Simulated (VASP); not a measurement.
# CrB3P4 in VASP: single point with PBE

Aim: the single point of CrB3P4 with PBE.

All numbers are computed with VASP 6.6.1; they aren't measurements. Logs are shortened: lines on timing, memory, paths and dates and some standing lists are left out, and cuts for length are marked.

## Step 1: The cell of the first run

The typed cell holds 8 atoms: a = 4.773 Å, b = 4.772 Å, c = 4.771 Å, α = 89.98°, β = 89.98°, γ = 90.01°.

## Step 2: Single point, PBE, collinear spin, ferromagnetic start

INCAR

```
PREC = Accurate ; ENCUT = 500
EDIFF = 1E-6 ; ISMEAR = 0
SIGMA = 0.2 ; LREAL = False
LASPH = True ; NELM = 200
ALGO = Normal ; ISIF = 2
LWAVE = False ; LCHARG = False
ISPIN = 2 ; MAGMOM = 2.26 0 0 0 0 0 0 0
LORBIT = 11 ; LMAXMIX = 4
GGA = PE ; NBANDS = 34
GGA_COMPAT = False
```

KPOINTS

```
Automatic mesh
0
Gamma
  4 4 4
```

POSCAR

```
CrB3P4
1.0
    4.7728071132     -0.0004380909      0.0007857420
   -0.0004297179      4.7717234105      0.0007667001
    0.0007859771      0.0007607321      4.7710792678
Cr B P
1 3 4
Direct
    0.0001533382      1.0001717715     -0.0001122213
   -0.0000166197      0.4999838683      0.5000147014
    0.4999863887      0.4999768731      0.0000210472
    0.4999749560      0.9999720593      0.5000143126
    0.2675141943      0.7323587068      0.7325195745
    0.7325162950      0.7325307793      0.2674111666
    0.7323337154      0.2674880901      0.7324981418
    0.2675377320      0.2675178518      0.2676332773
```

Potentials or basis: VASP PAW PBE potentials, release 64 (Cr_pv, B, P).

On the command line:

```
cat potpaw_PBE.64/Cr_pv/POTCAR potpaw_PBE.64/B/POTCAR potpaw_PBE.64/P/POTCAR > POTCAR
mpirun -np 1 vasp_std > vasp.out
```

OUTCAR:

```text
PREC = Accurate
   ENCUT = 500
   EDIFF = 1E-6
   ISMEAR = 0
   LREAL = False
   LASPH = True
   NELM = 200
   ISIF = 2
   ISPIN = 2
   LORBIT = 11
   GGA = PE

 ion  position               nearest neighbor table
   1  0.000  0.000  1.000-   7 2.21   6 2.21   5 2.21   8 2.21
   2  1.000  0.500  0.500-   7 2.02   8 2.02   5 2.02   6 2.02
   3  0.500  0.500  0.000-   8 2.02   5 2.02   7 2.02   6 2.02
   4  0.500  1.000  0.500-   5 2.02   8 2.02   7 2.02   6 2.02
   5  0.268  0.732  0.733-   4 2.02   3 2.02   2 2.02   1 2.21
   6  0.733  0.733  0.267-   3 2.02   4 2.02   2 2.02   1 2.21
   7  0.732  0.267  0.732-   3 2.02   2 2.02   4 2.02   1 2.21
   8  0.268  0.268  0.268-   3 2.02   4 2.02   2 2.02   1 2.21

  LATTYP: Found a triclinic cell.
 ALAT       =     4.7710793932
 B/A-ratio  =     1.4147025682
 C/A-ratio  =     1.0001350005
 COS(alpha) =     0.0000977054
 COS(beta)  =     0.0003201074
 COS(gamma) =     0.7070952537

  Lattice vectors:

 A1 = (   0.0007859771,   0.0007607321,   4.7710792678)
 A2 = (   4.7735930903,   0.0003226412,   4.7718650098)
 A3 = (  -0.0004297179,   4.7717234105,   0.0007667001)

Analysis of symmetry for initial positions (statically):
=====================================================================
 Subroutine PRICEL returns:
 Original cell was already a primitive cell.

 Routine SETGRP: Setting up the symmetry group for a
 triclinic supercell.

 Subroutine GETGRP returns: Found  1 space group operations
 (whereof  1 operations were pure point group operations)
 out of a pool of  2 trial point group operations.

The static configuration has the point symmetry C_1 .

Analysis of symmetry for dynamics (positions and initial velocities):
=====================================================================
 Subroutine PRICEL returns:
 Original cell was already a primitive cell.

 Routine SETGRP: Setting up the symmetry group for a
 triclinic supercell.

 Subroutine GETGRP returns: Found  1 space group operations
 (whereof  1 operations were pure point group operations)
 out of a pool of  2 trial point group operations.

The dynamic configuration has the point symmetry C_1 .

Analysis of structural, dynamic, and magnetic symmetry:
=====================================================================
 Subroutine PRICEL returns:
 Original cell was already a primitive cell.

 Routine SETGRP: Setting up the symmetry group for a
 triclinic supercell.

 Subroutine GETGRP returns: Found  1 space group operations
 (whereof  1 operations were pure point group operations)
 out of a pool of  2 trial point group operations.

The overall configuration has the point symmetry C_1 .

 Subroutine INISYM returns: Found  1 space group operations
 (whereof  1 operations are pure point group operations),
 and found     1 'primitive' translations

----------------------------------------------------------------------------------------

                                     Primitive cell

  volume of cell :     108.6590

  direct lattice vectors                    reciprocal lattice vectors
     4.772807113 -0.000438091  0.000785742     0.209520312  0.000018874 -0.000034519
    -0.000429718  4.771723410  0.000766700     0.000019242  0.209567896 -0.000033418
     0.000785977  0.000760732  4.771079268    -0.000034509 -0.000033680  0.209596193

  length of vectors
     4.772807198  4.771723491  4.771079393     0.209520316  0.209567899  0.209596199

  position of ions in fractional coordinates (direct lattice)
     0.000153338  0.000171771  0.999887779
     0.999983380  0.499983868  0.500014701
     0.499986389  0.499976873  0.000021047
     0.499974956  0.999972059  0.500014313
     0.267514194  0.732358707  0.732519575
     0.732516295  0.732530779  0.267411167
     0.732333715  0.267488090  0.732498142
     0.267537732  0.267517852  0.267633277

  ion indices of the primitive-cell ions
   primitive index   ion index
                 1           1
                 2           2
                 3           3
                 4           4
                 5           5
                 6           6
                 7           7
                 8           8

----------------------------------------------------------------------------------------

 KPOINTS: Automatic mesh

Automatic generation of k-mesh.
 Grid dimensions read from file:
 generate k-points for:    4    4    4

 Generating k-lattice:

  Cartesian coordinates                     Fractional coordinates (reciprocal lattice)
     0.052380078  0.000004718 -0.000008630     0.250000000  0.000000000  0.000000000
     0.000004810  0.052391974 -0.000008355    -0.000000000  0.250000000  0.000000000
    -0.000008627 -0.000008420  0.052399048     0.000000000  0.000000000  0.250000000

  Length of vectors
     0.052380079  0.052391975  0.052399050

  Shift w.r.t. Gamma in fractional coordinates (k-lattice)
     0.000000000  0.000000000  0.000000000

 Subroutine IBZKPT returns following result:
 ===========================================

 Found     36 irreducible k-points:

 Following reciprocal coordinates:
            Coordinates               Weight
  0.000000  0.000000  0.000000      1.000000
  0.250000 -0.000000  0.000000      2.000000
  0.500000 -0.000000  0.000000      1.000000
  0.000000  0.250000  0.000000      2.000000
  0.250000  0.250000  0.000000      2.000000
  0.500000  0.250000  0.000000      2.000000
[... 16 lines left out ...]
 -0.000000 -0.250000  0.250000      2.000000
  0.250000 -0.250000  0.250000      2.000000
 [... further k-points ...]
   k-points           NKPTS =     36   k-points in BZ     NKDIM =     36   number of bands    NBANDS=     34
   number of dos      NEDOS =    301   number of ions     NIONS =      8
   total plane-waves  NPLWV =  46656
   dimension x,y,z NGX =    36 NGY =   36 NGZ =   36
   dimension x,y,z NGXF=    72 NGYF=   72 NGZF=   72
   ions per type =               1   3   4
   NGX,Y,Z   is equivalent  to a cutoff of  12.54, 12.54, 12.54 a.u.
   NGXF,Y,Z  is equivalent  to a cutoff of  25.08, 25.08, 25.09 a.u.
 SYSTEM =  unknown system
   PREC   = accura    normal or accurate (medium, high low for compatibility)
   ISTART =      0    job   : 0-new  1-cont  2-samecut
   ICHARG =      2    charge: 1-file 2-atom 10-const
   ISPIN  =      2    spin polarized calculation?
   LNONCOLLINEAR =      F non collinear calculations
   LSORBIT =      F    spin-orbit coupling
   LASPH  =      T    aspherical Exc in radial PAW
   ENCUT  =  500.0 eV  36.75 Ry    6.06 a.u.   8.70  8.70  8.70*2*pi/ulx,y,z
   NELM   =    200;   NELMIN=  2; NELMDL= -5     # of ELM steps
   EDIFF  = 0.1E-05   stopping-criterion for ELM
   LREAL  =      F    real-space projection
   EDIFFG = 0.1E-04   stopping-criterion for IOM
   NSW    =      0    number of steps for IOM
   IBRION =     -1    ionic relax: 0-MD 1-quasi-New 2-CG
   NFREE  =      0    steps in history (QN), initial steepest desc. (CG)
   ISIF   =      2    stress and relaxation
   ISYM   =      2    0-nonsym 1-usesym 2-fastsym
   POTIM  = 0.5000    time-step for ionic-motion
   TEBEG  =    0.0;   TEEND  =   0.0 temperature during run
   PSTRESS=    0.0 pullay stress
   NELECT =      41.0000    total number of electrons
   NUPDOWN=      -1.0000    fix difference up-down
   EMIN   =  10.00;   EMAX   =-10.00  energy-range for DOS
   EFERMI =   0.00;   METHOD = LEGACY
   ISMEAR =     0;   SIGMA  =   0.20  broadening in eV -4-tet -1-fermi 0-gaus
   EFERMI_NEDOS =   21; number of points for ismear=-14 and -15
   IALGO  =     38    algorithm
   IMIX   =      4    mixing-type and parameters
     AMIX     =   0.40;   BMIX     =  1.00
     AMIX_MAG =   1.60;   BMIX_MAG =  1.00
  volume/ion in A,a.u.               =      13.58        91.66
  Fermi-wavevector in a.u.,A,eV,Ry     =   1.182989  2.235526 19.040864  1.399464
  Thomas-Fermi vector in A             =   2.319233
   LORBIT       =     11    0 simple, 1 ext, 2 COOP (PROOUT), +10 PAW based schemes
   GGA     = PE    functional components
   LHFCALC =     F    Hartree Fock is set to
   AEXX    =    0.0000 exact exchange contribution
   IVDW    =     0    specifies the selected vdW correction
   LEPSILON=     F    determine dielectric tensor
   LRPA    =     F    only Hartree local field effects (RPA)
 spin polarized calculation
 Gauss-broadening in eV      SIGMA  =   0.20
  energy-cutoff  :      500.00
  volume of cell :      108.66
 maximum number of plane-waves:      2800
 NGX is ok and might be reduce to    36

 number of electron      41.0000019 magnetization       2.7215668

 Free energy of the ion-electron system (eV)
  ---------------------------------------------------
  ext. energy  EPLUGINS =         0.00000000
  ---------------------------------------------------
  free energy    TOTEN  =       -51.33030666 eV

  energy without entropy =      -51.29946090  energy(sigma->0) =      -51.31488378

 E-fermi :   7.4643     XC(G=0): -10.6731

 val. band max:        7.2648385234   @ k =  -0.0000  -0.2500   0.2500
 cond. band min:       7.5126187305   @ k =   0.5000   0.2500   0.0000
 fundamental gap:      0.2477802071
 Fermi energy:         7.4643433744

 spin component 1

 k-point     1 :       0.0000    0.0000    0.0000
  band No.  band energies     occupation
      1     -36.5778      1.00000
      2     -36.5771      1.00000
      3     -36.5770      1.00000
      4      -7.6688      1.00000
      5      -3.5191      1.00000
      6      -3.5176      1.00000
[... 24 lines left out ...]
     31      12.0028      0.00000
     32      12.0039      0.00000
[... 774 lines left out ...]
      2     -36.5772      1.00000
      3     -36.5771      1.00000
      4      -6.7663      1.00000
      5      -4.5649      1.00000
      6      -4.5632      1.00000
[... 24 lines left out ...]
     31      13.4463      0.00000
     32      13.4511      0.00000

 [... further k-points ...]

 spin component 2

 k-point     1 :       0.0000    0.0000    0.0000
  band No.  band energies     occupation
      1     -34.2458      1.00000
      2     -34.2456      1.00000
      3     -34.2453      1.00000
      4      -7.6229      1.00000
      5      -3.5116      1.00000
      6      -3.5101      1.00000
[... 24 lines left out ...]
     31      12.5153      0.00000
     32      12.5176      0.00000
[... 774 lines left out ...]
      2     -34.2457      1.00000
      3     -34.2454      1.00000
      4      -6.7308      1.00000
      5      -4.5409      1.00000
      6      -4.5393      1.00000
[... 24 lines left out ...]
     31      13.5111      0.00000
     32      13.5162      0.00000

 [... further k-points ...]

 [bands above 32 left out]

------------------------ aborting loop because EDIFF is reached ----------------------------------------

  FORCE on cell =-STRESS in cart. coord.  units (eV):
  Direction    XX          YY          ZZ          XY          YZ          ZX
  --------------------------------------------------------------------------------------
  -------------------------------------------------------------------------------------
  Total       -0.1374344     -0.1231755     -0.1161760      0.0029291     -0.0083855     -0.0078380
  in kB       -2.0264698     -1.8162222     -1.7130154      0.0431897     -0.1236440     -0.1155715
  external PRESSURE =      -1.8519025 kB  Pullay stress =       0.0000000 kB

 VOLUME and BASIS-vectors are now :
 -----------------------------------------------------------------------------
  energy-cutoff  :      500.00
  volume of cell :      108.66
      direct lattice vectors                 reciprocal lattice vectors
     4.772807113 -0.000438091  0.000785742     0.209520312  0.000018874 -0.000034519
    -0.000429718  4.771723410  0.000766700     0.000019242  0.209567896 -0.000033418
     0.000785977  0.000760732  4.771079268    -0.000034509 -0.000033680  0.209596193

 POSITION                                       TOTAL-FORCE (eV/Angst)
 -----------------------------------------------------------------------------------
      0.00152      0.00158      4.77054        -0.000161     -0.000586      0.000709
      4.77291      2.38573      2.38678        -0.000034      0.000184     -0.000019
      2.38612      2.38553      0.00088        -0.000044     -0.000023      0.000054
      2.38625      4.77175      2.38677         0.000513      0.000269     -0.000259
      1.27705      3.49505      3.49568         0.011779     -0.012155     -0.013342
      3.49605      3.49532      1.27698        -0.012394     -0.012237      0.013482
      3.49575      1.27662      3.49559        -0.012179      0.012300     -0.013146
      1.27700      1.27661      1.27731         0.012520      0.012248      0.012521
 -----------------------------------------------------------------------------------
    total drift:                               -0.000060     -0.000072      0.000047

  FREE ENERGIE OF THE ION-ELECTRON SYSTEM (eV)
  ---------------------------------------------------
  free  energy   TOTEN  =       -51.3303066638 eV

  energy  without entropy=      -51.2994609034  energy(sigma->0) =      -51.31488378

 total charge

# of ion       s       p       d       tot
------------------------------------------
    1        0.418   6.325   4.363  11.106
    2        0.658   1.134   0.000   1.792
    3        0.658   1.135   0.000   1.793
    4        0.658   1.135   0.000   1.793
    5        1.010   1.537   0.000   2.547
    6        1.010   1.537   0.000   2.547
    7        1.010   1.537   0.000   2.547
    8        1.010   1.537   0.000   2.547
--------------------------------------------------
tot          6.432  15.878   4.363  26.673

 magnetization (x)

# of ion       s       p       d       tot
------------------------------------------
    1        0.029   0.028   2.315   2.372
    2        0.012   0.028   0.000   0.040
    3        0.012   0.028   0.000   0.040
    4        0.012   0.028   0.000   0.040
    5       -0.006  -0.042   0.000  -0.048
    6       -0.006  -0.043   0.000  -0.048
    7       -0.006  -0.042   0.000  -0.048
    8       -0.006  -0.042   0.000  -0.048
--------------------------------------------------
tot          0.043  -0.059   2.315   2.300
```

Wall time 5.9 min (1 thread of Oxide Virtual Turin-like, shared host); peak memory 0.33 GiB.

What came out:

| Quantity | Value |
| --- | --- |
| Free energy | -51.3303 eV |
| Pressure | -0.2 GPa |
| Largest force | 0.022 eV/Å |
| Net moment | 2.72 μB per cell |
| Site moments | Cr +2.37; B +0.04; P -0.05 μB |
| Valence electrons inside the program's atomic spheres | Cr 11.11; B 1.79; P 2.55 |

Forces in eV/Å, atoms in the order of the input:
```
Cr   0.000 -0.001  0.001
B    0.000  0.000  0.000
B    0.000  0.000  0.000
B    0.001  0.000  0.000
P    0.012 -0.012 -0.013
P   -0.012 -0.012  0.013
P   -0.012  0.012 -0.013
P    0.013  0.012  0.013
```

Caveat: a cell with one magnetic atom can't hold antiferromagnetic order, which such compounds often take.
